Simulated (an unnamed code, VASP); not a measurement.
**Mo in VASP and in the unnamed code**

INCAR

```
SYSTEM = Mo
ALGO = Normal ; EDIFF = 1E-7
EDIFFG = -0.05 ; ENCUT = 500
GGA = PE ; GGA_COMPAT = .FALSE.
IBRION = 2 ; ISIF = 3
ISMEAR = 0 ; LASPH = .TRUE.
LCHARG = .FALSE. ; LREAL = .FALSE.
LWAVE = .FALSE. ; NELM = 120
NELMIN = 4 ; NSW = 100
PREC = Accurate ; SIGMA = 0.1
```

Contents of KPOINTS:

```
k-points
0
G
  8 8 8
  0 0 0
```

POSCAR

```
Mo
1.0
   -1.5650000000      1.5650000000      1.5650000000
    1.5650000000     -1.5650000000      1.5650000000
    1.5650000000      1.5650000000     -1.5650000000
Mo
1
Direct
    0.0000000000      0.0000000000      0.0000000000
```

Input for the unnamed code:

```yaml
crystal:
  lattice:
    - [-1.565, 1.565, 1.565]
    - [1.565, -1.565, 1.565]
    - [1.565, 1.565, -1.565]
  atoms:
    - { symbol: Mo, position: [0.0, 0.0, 0.0] }
basis:
  ecutwfc: 420
kpoints:
  mp_grid: { grid: [8, 8, 8] }
hamiltonian:
  xc: pbe
  pseudopotentials: { kind: paw, paw: { folder: soft_1 } }
scf:
  occupations: { method: gaussian, width: 0.1 }
output:
  forces: true
  stress: true
  eigenvalues: true
relax:
  adjacent_minimum: "off"
  f_tol: 0.05
  max_steps: 80
  cell: { stress_tol: 0.5 }
```

Alike in both runs: task relaxation of cell and atoms; functional PBE; k mesh 8 × 8 × 8; occupations gaussian, width 0.1 eV; no spin polarisation.

|  | VASP | unnamed code |
| --- | --- | --- |
| version | VASP 6.6.1 | unnamed code |
| potentials or method | VASP PAW PBE potentials, release 64 (Mo_sv) | scalar-relativistic, plane waves, PAW |
| plane-wave cutoff (eV) | 500 | 420 |
| valence electrons in the cell | 14 | 14 |

```csv
,VASP,unnamed code,unnamed code less VASP
"gap on the k mesh at the Fermi level, each at its own relaxed structure (eV)",none,none,-
relaxed volume (Å³/atom),15.88,15.83,-0.052
relaxed length of the cell vector where the two differ most in proportion (Å),2.742,2.739,-0.0030
```

A gap of «none» marks a metal or a gap that the smearing closes.

Run times:

- unnamed code: 1.1 s of wall time on 6 threads of an Intel Xeon Platinum 8259CL (Skylake/Cascade Lake), started by `dft run input.yaml --threads 6 --pin off --max-ram 18432MiB --backend cpu --events-out ev --progress --plain --runs-dir out`.

Each run was timed once on a shared host, so it is rough. The unnamed code's time covers its whole relaxation, of 5 steps. The unnamed code was a development build. These times show the scale of the cost.
